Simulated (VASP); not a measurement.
Write the native input for VASP 6.6.1 that does the following.

```
Task                   : single point
Functional             : r2SCAN
Potentials or basis    : VASP PAW PBE potentials, release 64 (B_h, N_h)
Cutoff                 : 1460 eV
k mesh                 : 12 × 12 × 6
Occupations            : gaussian, width 0.05 eV
Spin                   : no spin polarisation
Dipole correction      : no
Further INCAR settings : ALGO = Normal; EDIFF = 1e-06; NBANDS = 16
```

BN:

```xyz
4
Lattice="2.5058 0.0000 0.0000 -1.2529 2.1701 0.0000 0.0000 0.0000 4.3340" Properties=species:S:1:pos:R:3 pbc="T T T"
B     1.2529    0.7234    4.3331
B     0.0000    1.4467    2.1661
N     1.2529    0.7234    2.7096
N     0.0000    1.4467    0.5426
```

This cell differs from its parent crystal: strain -0.015 along x and y, +0.030 along z.

One way to write it, as run:

POSCAR

```
BN
1.0
    2.5058070255      0.0000000000      0.0000000000
   -1.2529035128      2.1700925411      0.0000000000
    0.0000000000      0.0000000000      4.3339772826
B N
2 2
Direct
    0.6666666667      0.3333333333      0.9997995909
    0.3333333333      0.6666666667      0.4997995909
    0.6666666667      0.3333333333      0.6252004091
    0.3333333333      0.6666666667      0.1252004091
```

INCAR.step1

```
SYSTEM = BN
ALGO = Normal
EDIFF = 1E-5
ENCUT = 1460
GGA = PE
GGA_COMPAT = .FALSE.
ISMEAR = 0
LASPH = .TRUE.
LCHARG = .FALSE.
LREAL = .FALSE.
LWAVE = .TRUE.
NBANDS = 16
NELM = 120
PREC = Accurate
SIGMA = 0.05
```

INCAR.step2

```
SYSTEM = BN
ALGO = Normal
EDIFF = 1E-6
ENCUT = 1460
GGA_COMPAT = .FALSE.
ISIF = 2
ISMEAR = 0
ISTART = 1
LASPH = .TRUE.
LCHARG = .FALSE.
LMIXTAU = .TRUE.
LREAL = .FALSE.
LWAVE = .FALSE.
METAGGA = R2SCAN
NBANDS = 16
NELM = 120
PREC = Accurate
SIGMA = 0.05
```

KPOINTS

```
k-points
0
G
  12 12 6
  0 0 0
```

Potentials or basis: VASP PAW PBE potentials, release 64 (B_h, N_h).

The run is started by

```sh
$ cat potpaw_PBE.64/B_h/POTCAR potpaw_PBE.64/N_h/POTCAR > POTCAR
$ cp INCAR.step1 INCAR
$ mpirun -np 1 vasp_std > vasp.out
$ cp INCAR.step2 INCAR
$ mpirun -np 1 vasp_std > vasp.out
```

It gave:

```yaml
Pressure: 0.7 GPa
Largest_force: 0.102 eV/Å
Band_gap_on_the_k_mesh: 5.56 eV (least direct gap 7.79 eV)
```

Caveat: the cell differs from its parent crystal (strain -0.015 along x and y, +0.030 along z); the stress differs along the axes, from -28 to 15 GPa; the PAW data sets were made with another functional, which shifts forces and pressure a little.

It took 7.1 min on 1 thread of AMD EPYC 7R43 64-Core Processor (Zen 3), with other jobs on the host, peak memory 0.26 GiB.
